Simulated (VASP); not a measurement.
# ZnS: single point with PBE-based screened hybrid with 75 % exact exchange

Crystal: ZnS.

```
Zn S
1.0
     0.00000    2.69410    2.69410
     2.69410    0.00000    2.69410
     2.69410    2.69410    0.00000
Zn S
1 1
Cartesian
  1.3470 1.3470 1.3470
  0.0000 0.0000 0.0000
```

```
Program                            : VASP 6.6.1
Task                               : single point
Functional                         : PBE-based screened hybrid with 75 % exact exchange
Potentials or basis                : VASP PAW PBE potentials, release 64 (Zn, S)
Cutoff                             : 520 eV
k mesh                             : 4 × 4 × 4
Occupations                        : gaussian, width 0.01 eV
Spin                               : no spin polarisation
Dipole correction                  : no
Grid for exact exchange (PRECFOCK) : Normal
Share of exact exchange            : 0.75
Further INCAR settings             : ALGO = Normal; EDIFF = 1e-06; NBANDS = 16
Screening parameter                : 0.3 1/Å
```

```json
{"Pressure": "1.0 GPa", "Band gap on the k mesh": "5.31 eV"}
```

Levels at points of the mesh, in eV from the valence-band top:
```tsv
k point	band 5	band 6	band 7	band 8	band 9	band 10	band 11	band 12	band 13	band 14
(0.00, 0.00, 0.00)	-10.52	-10.52	0.00	0.00	0.00	5.31	9.64	9.64	9.64	15.33
(0.50, 0.00, 0.00)	-10.51	-10.19	-5.99	-0.97	-0.97	6.49	10.04	10.04	12.16	15.95
(0.50, 0.50, 0.00)	-10.47	-10.08	-5.42	-2.51	-2.51	5.78	7.04	15.07	16.42	16.42
```

Run time: 8.1 min on 1 thread of AMD EPYC 7R13 Processor (Zen 3) (shared host), peak memory 0.23 GiB.

Caveat: the k points lie up to 0.50 Å⁻¹ apart; the PAW data sets were made with another functional, which shifts forces and pressure a little. A k mesh can miss the band edges.
